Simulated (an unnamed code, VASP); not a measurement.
**ZnCu: VASP beside the unnamed code**

```
Zn Cu
1.0
     1.45766   -2.07798    0.00000
     1.45766    2.07798    0.00000
     0.00000    0.00000    4.05622
Zn Cu
1 1
Direct
  0.50000 0.50000 0.50000
  0.00000 0.00000 0.00000
```

Alike in both runs: task single point; functional PBE; k mesh 11 × 11 × 7; occupations fermi-dirac, width 0.05 eV; no spin polarisation.

```csv
,VASP,unnamed code
version,VASP 6.6.1,unnamed code
potentials or method,"VASP PAW PBE potentials, release 64 (Zn, Cu_sv_GW)",unnamed-code PAW
plane-wave cutoff (eV),820,420
valence electrons in the cell,31,31
```

|  | VASP | unnamed code | unnamed code less VASP |
| --- | --- | --- | --- |
| gap on the k mesh at the Fermi level (eV) | none | none | - |
| pressure (GPa) | 7.6 | 8.3 | +0.77 |
| traceless stress, the component that is largest in VASP (GPa) | 0.76 | 0.75 | -0.013 |

A gap of «none» marks a metal or a gap that the smearing closes.

Run times:

- unnamed code: 2.6 s of wall time on 2 threads of an Arm Neoverse V1, started by `dft run input.yaml --threads 2 --pin off --max-ram 5120MiB --backend cpu --events-out ev --progress --plain --runs-dir out`.

Each time is that of a single run on a host shared with other jobs, which can slow it. A time includes anything else that the run computed. The unnamed code was a development build. These times show the scale of the cost.
